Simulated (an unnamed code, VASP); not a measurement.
# NbAg3 in VASP and in the unnamed code

File INCAR:

```
SYSTEM = NbAg3
ALGO = Normal ; EDIFF = 1E-7
EDIFFG = -0.04 ; ENCUT = 600
GGA = PE ; IBRION = 2
ISIF = 3 ; ISMEAR = 0
LASPH = .True. ; LCHARG = .False.
LREAL = .False. ; LWAVE = .False.
NELM = 100 ; NSW = 90
PREC = Accurate ; SIGMA = 0.1
```

Contents of KPOINTS:

```
k-points
0
Gamma
  6 6 4
  0 0 0
```

File POSCAR:

```
NbAg3
1.0
    4.1246608000      0.0000000000      0.0000000000
   -2.0623304000      3.5720610400      0.0000000000
    0.0000000000      0.0000000000      5.1761249200
Nb Ag
1 3
Direct
    0.0000000000      0.0000000000      0.5000000000
    0.0000000000      0.0000000000      0.0000000000
    0.6666666700      0.3333333300      0.0000000000
    0.3333333300      0.6666666700      0.0000000000
```

Input for the unnamed code:

```yaml
crystal:
  lattice:
    - [4.1246608, 0.0, 0.0]
    - [-2.0623304, 3.57206104, 0.0]
    - [0.0, 0.0, 5.17612492]
  atoms:
    - { symbol: Nb, position: [0.0, 0.0, 0.5] }
    - { symbol: Ag, position: [0.0, 0.0, 0.0] }
    - { symbol: Ag, position: [0.66666667, 0.33333333, 0.0] }
    - { symbol: Ag, position: [0.33333333, 0.66666667, 0.0] }
basis:
  ecutwfc: 420
kpoints:
  mp_grid: { grid: [6, 6, 4] }
hamiltonian:
  xc: pbe
scf:
  occupations: { method: gaussian, width: 0.1 }
  lower_state_search: "off"
output:
  forces: true
  stress: true
  eigenvalues: true
relax:
  adjacent_minimum: "off"
  f_tol: 0.04
  max_steps: 70
  cell: { stress_tol: 0.4 }
```

Alike in both runs: task relaxation of cell and atoms; functional PBE; k mesh 6 × 6 × 4; occupations gaussian, width 0.1 eV; no spin polarisation.

```csv
,VASP,unnamed code
version,VASP 6.6.1,unnamed code
potentials or method,"VASP PAW PBE potentials, release 64 (Nb_sv, Ag), cutoff 600 eV","scalar-relativistic, plane waves, PAW"
valence electrons in the cell,46,70
```

VASP gave:

```
gap on the k mesh at the Fermi level, each at its own relaxed structure (eV) : none
relaxed volume (Å³/atom)                                                     : 24.55
relaxed length of the cell vector where the two differ most in proportion (Å)              : 5.027
```

Task: Which values does the unnamed code return?

Result: gap on the k mesh at the Fermi level, each at its own relaxed structure (eV): none; relaxed volume (Å³/atom): 24.58; relaxed length of the cell vector where the two differ most in proportion (Å): 5.030.

A gap of «none» marks a metal or a gap that the smearing closes. VASP's potentials hold 46 valence electrons a cell and the unnamed code's 70, so a difference there can come from the potentials and not from the codes.

Noted on VASP's run: the volume moved by over 15 %.

Cost of the runs:

- unnamed code: 26 s of wall time on 1 thread of an Intel Xeon 6975P-C (Granite Rapids), started by `dft run input.yaml --threads 1 --pin off --max-ram 2560MiB --backend cpu --events-out ev --progress --plain --runs-dir out`.

Each time is that of a single run on a host shared with other jobs, which can slow it. The unnamed code's time covers its whole relaxation, of 9 steps. The unnamed code was a development build. These times show the scale of the cost.
